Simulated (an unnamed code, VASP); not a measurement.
One calculation of Ti7Co6, two programs

```
Ti Co
1.0
     4.15566    0.00000    0.00000
    -2.07783    3.59891    0.00000
     0.00000    0.00000   25.17925
Ti Co
7 6
Direct
  0.66667 0.33333 0.29786
  0.33333 0.66667 0.36524
  0.00000 0.00000 0.43262
  0.66667 0.33333 0.50000
  0.33333 0.66667 0.56738
  0.00000 0.00000 0.63476
  0.66667 0.33333 0.70214
  0.00000 0.00000 0.33155
  0.66667 0.33333 0.39893
  0.33333 0.66667 0.46631
  0.00000 0.00000 0.53369
  0.66667 0.33333 0.60107
  0.33333 0.66667 0.66845
```

Alike in both runs: task single point; functional PBEsol; k mesh 9 × 9 × 1; occupations gaussian, width 0.1 eV; collinear spin.

|  | VASP | unnamed code |
| --- | --- | --- |
| version | VASP 6.6.1 | unnamed code |
| potentials or method | VASP PAW PBE potentials, release 64 (Ti_sv, Co) | scalar-relativistic, plane waves, PAW |
| plane-wave cutoff (eV) | 520 | 420 |
| valence electrons in the cell | 138 | 186 |

The unnamed code gave:

- gap on the k mesh at the Fermi level (eV): none
- rms of the force components (eV/Å): 0.329
- net moment per atom (μB): 0.23
- size of the moment on the site where the two differ most (μB): 0.78

Q: Estimate VASP's values.

A: gap on the k mesh at the Fermi level (eV): none; rms of the force components (eV/Å): 0.323; net moment per atom (μB): 0.22; size of the moment on the site where the two differ most (μB): 0.71.

VASP's potentials were made for PBE, not for PBEsol. Site moments also hang on the region over which each program counts them. A gap of «none» marks a metal or a gap that the smearing closes. The functional is the same, so the differences come from potentials, cutoffs and numerics. VASP's potentials hold 138 valence electrons a cell and the unnamed code's 186, so a difference there can come from the potentials and not from the codes.

Run times:

|  | VASP | unnamed code |
| --- | --- | --- |
| wall time | not given | 182 s |
| run on | 4 cores (one MPI rank each) | 2 threads |
| processor | Intel Xeon Platinum 8375C (Ice Lake) | Arm Neoverse V2 |
| launch command | `mpirun -np 4 vasp_std > vasp.out` | `dft run input.yaml --threads 2 --pin off --max-ram 5120MiB --backend cpu --events-out ev --progress --plain --runs-dir out` |

Each time is that of a single run on a host shared with other jobs, which can slow it. A run may also have computed things that aren't shown. The unnamed code was a development build.
